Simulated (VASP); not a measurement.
# KCl (Fm-3m) in VASP: a series of runs

The runs below take KCl through relaxation of cell and atoms, single point, with PBE.

Everything below comes from runs of VASP 6.6.1. Logs are shortened: lines on timing, memory, paths and dates and some standing lists are left out, and cuts for length are marked.

## (1) The cell of the first run

It takes space group Fm-3m (No. 225, cubic). Conventional cell: a = 6.284 Å, b = 6.284 Å, c = 6.284 Å, α = 90.00°, β = 90.00°, γ = 90.00°. K (site symmetry m-3m) has 6 Cl at 3.14 Å within 4.1 Å. Cl (site symmetry m-3m) has 6 K at 3.14 Å within 4.1 Å.

## (2) Relaxation of cell and atoms, PBE

INCAR reads:

```
SYSTEM = KCl
ALGO = Normal ; EDIFF = 1E-7
EDIFFG = -0.002 ; ENCUT = 500
GGA = PE ; GGA_COMPAT = .FALSE.
IBRION = 2 ; ISIF = 3
ISMEAR = 0 ; LASPH = .TRUE.
LCHARG = .FALSE. ; LREAL = .FALSE.
LWAVE = .FALSE. ; NELM = 120
NELMIN = 4 ; NSW = 100
PREC = Accurate ; SIGMA = 0.02
```

KPOINTS reads:

```
k-points
0
G
  6 6 6
  0 0 0
```

POSCAR reads:

```
KCl
1.0
    0.0000000000      3.1418713000      3.1418713000
    3.1418713000      0.0000000000      3.1418713000
    3.1418713000      3.1418713000      0.0000000000
K Cl
1 1
Direct
    0.0000000000      0.0000000000      0.0000000000
    0.5000000000      0.5000000000      0.5000000000
```

Potentials or basis: VASP PAW PBE potentials, release 64 (K_sv, Cl).

Run with:

```console
$ cat potpaw_PBE.64/K_sv/POTCAR potpaw_PBE.64/Cl/POTCAR > POTCAR
$ mpirun -np 1 vasp_std > vasp.out
```

OUTCAR:

```text
SYSTEM = KCl
   EDIFF = 1E-7
   EDIFFG = -0.002
   ENCUT = 500
   GGA = PE
   IBRION = 2
   ISIF = 3
   ISMEAR = 0
   LASPH = .TRUE.
   LREAL = .FALSE.
   NELM = 120
   NELMIN = 4
   NSW = 100
   PREC = Accurate

 ion  position               nearest neighbor table
   1  0.000  0.000  0.000-   2 3.14   2 3.14   2 3.14   2 3.14   2 3.14   2 3.14
   2  0.500  0.500  0.500-   1 3.14   1 3.14   1 3.14   1 3.14   1 3.14   1 3.14

  LATTYP: Found a face centered cubic cell.
 ALAT       =     6.2837426000

  Lattice vectors:

 A1 = (   0.0000000000,   3.1418713000,   3.1418713000)
 A2 = (   3.1418713000,   0.0000000000,   3.1418713000)
 A3 = (   3.1418713000,   3.1418713000,   0.0000000000)

Analysis of symmetry for initial positions (statically):
=====================================================================
 Subroutine PRICEL returns:
 Original cell was already a primitive cell.

 Routine SETGRP: Setting up the symmetry group for a
 face centered cubic supercell.

 Subroutine GETGRP returns: Found 48 space group operations
 (whereof 48 operations were pure point group operations)
 out of a pool of 48 trial point group operations.

The static configuration has the point symmetry O_h .

Analysis of symmetry for dynamics (positions and initial velocities):
=====================================================================
 Subroutine PRICEL returns:
 Original cell was already a primitive cell.

 Routine SETGRP: Setting up the symmetry group for a
 face centered cubic supercell.

 Subroutine GETGRP returns: Found 48 space group operations
 (whereof 48 operations were pure point group operations)
 out of a pool of 48 trial point group operations.

The dynamic configuration has the point symmetry O_h .

 Subroutine INISYM returns: Found 48 space group operations
 (whereof 48 operations are pure point group operations),
 and found     1 'primitive' translations

----------------------------------------------------------------------------------------

                                     Primitive cell

  volume of cell :      62.0291

  direct lattice vectors                    reciprocal lattice vectors
     0.000000000  3.141871300  3.141871300    -0.159140828  0.159140828  0.159140828
     3.141871300  0.000000000  3.141871300     0.159140828 -0.159140828  0.159140828
[... 66 lines left out ...]
 SYSTEM =  KCl
   PREC   = accura    normal or accurate (medium, high low for compatibility)
   ISTART =      0    job   : 0-new  1-cont  2-samecut
   ICHARG =      2    charge: 1-file 2-atom 10-const
   ISPIN  =      1    spin polarized calculation?
   LNONCOLLINEAR =      F non collinear calculations
   LSORBIT =      F    spin-orbit coupling
   LASPH  =      T    aspherical Exc in radial PAW
   ENCUT  =  500.0 eV  36.75 Ry    6.06 a.u.   8.10  8.10  8.10*2*pi/ulx,y,z
   NELM   =    120;   NELMIN=  4; NELMDL= -5     # of ELM steps
   EDIFF  = 0.1E-06   stopping-criterion for ELM
   LREAL  =      F    real-space projection
   EDIFFG = -.2E-02   stopping-criterion for IOM
   NSW    =    100    number of steps for IOM
   IBRION =      2    ionic relax: 0-MD 1-quasi-New 2-CG
   NFREE  =      1    steps in history (QN), initial steepest desc. (CG)
   ISIF   =      3    stress and relaxation
   ISYM   =      2    0-nonsym 1-usesym 2-fastsym
   POTIM  = 0.5000    time-step for ionic-motion
   TEBEG  =    0.0;   TEEND  =   0.0 temperature during run
   PSTRESS=    0.0 pullay stress
   NELECT =      16.0000    total number of electrons
   NUPDOWN=      -1.0000    fix difference up-down
   EMIN   =  10.00;   EMAX   =-10.00  energy-range for DOS
   EFERMI =   0.00;   METHOD = LEGACY
   ISMEAR =     0;   SIGMA  =   0.02  broadening in eV -4-tet -1-fermi 0-gaus
   EFERMI_NEDOS =   21; number of points for ismear=-14 and -15
   IALGO  =     38    algorithm
   IMIX   =      4    mixing-type and parameters
     AMIX     =   0.40;   BMIX     =  1.00
     AMIX_MAG =   1.60;   BMIX_MAG =  1.00
  volume/ion in A,a.u.               =      31.01       209.30
  Fermi-wavevector in a.u.,A,eV,Ry     =   1.042117  1.969315 14.776031  1.086008
  Thomas-Fermi vector in A             =   2.176768
   LORBIT       =      0    0 simple, 1 ext, 2 COOP (PROOUT), +10 PAW based schemes
   GGA     = PE    functional components
   LHFCALC =     F    Hartree Fock is set to
   AEXX    =    0.0000 exact exchange contribution
   IVDW    =     0    specifies the selected vdW correction
   LEPSILON=     F    determine dielectric tensor
   LRPA    =     F    only Hartree local field effects (RPA)
 conjugate gradient relaxation of ions
 non-spin polarized calculation
 Gauss-broadening in eV      SIGMA  =   0.02
  energy-cutoff  :      500.00
  volume of cell :       62.03
 maximum number of plane-waves:      1591
   NGX = 17   NGY = 17   NGZ = 17

--------------------------------------- Ionic step        1  -------------------------------------------

 number of electron      16.0000001 magnetization

 Free energy of the ion-electron system (eV)
  ---------------------------------------------------
  ext. energy  EPLUGINS =         0.00000000
  ---------------------------------------------------
  free energy    TOTEN  =        -6.80221304 eV

  energy without entropy =       -6.80221304  energy(sigma->0) =       -6.80221304

------------------------ aborting loop because EDIFF is reached ----------------------------------------

  FORCE on cell =-STRESS in cart. coord.  units (eV):
  Direction    XX          YY          ZZ          XY          YZ          ZX
  --------------------------------------------------------------------------------------
  -------------------------------------------------------------------------------------
  Total        0.3326713      0.3326713      0.3326713      0.0000000     -0.0000000      0.0000000
  in kB        8.5927219      8.5927219      8.5927219      0.0000000     -0.0000000      0.0000000
  external PRESSURE =       8.5927219 kB  Pullay stress =       0.0000000 kB
[... 95 lines left out ...]
--------------------------------------- Ionic step        4  -------------------------------------------

 number of electron      16.0000001 magnetization

 Free energy of the ion-electron system (eV)
  ---------------------------------------------------
  ext. energy  EPLUGINS =         0.00000000
  ---------------------------------------------------
  free energy    TOTEN  =        -6.80974555 eV

  energy without entropy =       -6.80974555  energy(sigma->0) =       -6.80974555

 E-fermi :  -1.8412     XC(G=0):  -7.3689

 val. band max:       -2.0037854408   @ k =   0.0000   0.0000   0.0000
 cond. band min:       3.0406211720   @ k =   0.0000   0.0000   0.0000
 fundamental gap:      5.0444066128
 Fermi energy:        -1.8411963133

 k-point     1 :       0.0000    0.0000    0.0000
  band No.  band energies     occupation
      1     -29.3068      2.00000
      2     -14.0764      2.00000
      3     -12.7664      2.00000
      4     -12.7664      2.00000
      5     -12.7664      2.00000
      6      -2.0038      2.00000
      7      -2.0038      2.00000
      8      -2.0038      2.00000
      9       3.0406      0.00000
     10       6.3496      0.00000
     11       6.3496      0.00000
     12       6.3496      0.00000
[... 252 lines left out ...]
  FREE ENERGIE OF THE ION-ELECTRON SYSTEM (eV)
  ---------------------------------------------------
  free  energy   TOTEN  =        -6.8097455529 eV

  energy  without entropy=       -6.8097455529  energy(sigma->0) =       -6.80974555

 reached required accuracy - stopping structural energy minimisation
```

OSZICAR:

```text
N       E                     dE             d eps       ncg     rms          rms(c)
DAV:   1     0.111070532275E+03    0.11107E+03   -0.73968E+03   384   0.118E+03
DAV:   2    -0.149082302342E+00   -0.11122E+03   -0.10359E+03   484   0.281E+02
DAV:   3    -0.686547745025E+01   -0.67164E+01   -0.66782E+01   492   0.643E+01
[... 43 lines left out ...]
DAV:   5    -0.680974538574E+01   -0.53855E-05   -0.89836E-06   680   0.163E-02    0.335E-03
DAV:   6    -0.680974516802E+01    0.21772E-06   -0.31199E-07   508   0.565E-03    0.164E-03
DAV:   7    -0.680974583518E+01   -0.66716E-06   -0.16714E-07   464   0.305E-03    0.154E-03
DAV:   8    -0.680974555674E+01    0.27844E-06   -0.22190E-08   240   0.165E-03    0.242E-04
DAV:   9    -0.680974555293E+01    0.38067E-08   -0.28504E-09   240   0.572E-04
   4 F= -.68097456E+01 E0= -.68097456E+01  d E =-.753251E-02
```

CONTCAR:

```text
KCl
   1.00000000000000
     0.0000000000000000    3.1909018347834763    3.1909018347834763
     3.1909018347834763   -0.0000000000000000    3.1909018347834763
     3.1909018347834763    3.1909018347834763    0.0000000000000000
  K               Cl
     1     1
Direct
     0.0000000000000000    0.0000000000000000    0.0000000000000000
     0.5000000000000000    0.5000000000000000    0.5000000000000000

  0.00000000E+00  0.00000000E+00  0.00000000E+00
  0.00000000E+00  0.00000000E+00  0.00000000E+00
```

It took 34 s on 1 thread of Intel Xeon (Emerald Rapids), shared host; peak memory 0.18 GiB.

Results:

```yaml
Free_energy: -6.8097 eV
Relaxed_volume: 32.49 Å³/atom
Relaxed_cell: a = 4.513 Å, b = 4.513 Å, c = 4.513 Å, α = 60.00°, β = 60.00°, γ = 60.00°
Space_group_after_relaxing_to_0.1_Å: Fm-3m (No. 225)
Energy_gained_by_relaxing: 3.8 meV/atom
Ionic_steps: 4
Pressure_after_relaxing: 0.0 GPa
Band_gap_on_the_k_mesh: 5.04 eV
```

Step by step:
```
step  energy change (eV)  largest force (eV/Å)  pressure (GPa)  volume (Å³)
   1              0.0000                0.0000            0.86        62.03
   2             -0.0058                0.0000            0.39        63.53
   3             -0.0075                0.0000           -0.04        65.13
   4             -0.0075                0.0000            0.00        64.98
```

Final structure:
```
K Cl
1.0
     0.00000    3.19090    3.19090
     3.19090    0.00000    3.19090
     3.19090    3.19090    0.00000
K Cl
1 1
Direct
  0.00000 0.00000 0.00000
  0.50000 0.50000 0.50000
```

(Part 1 of 2 ends here.)
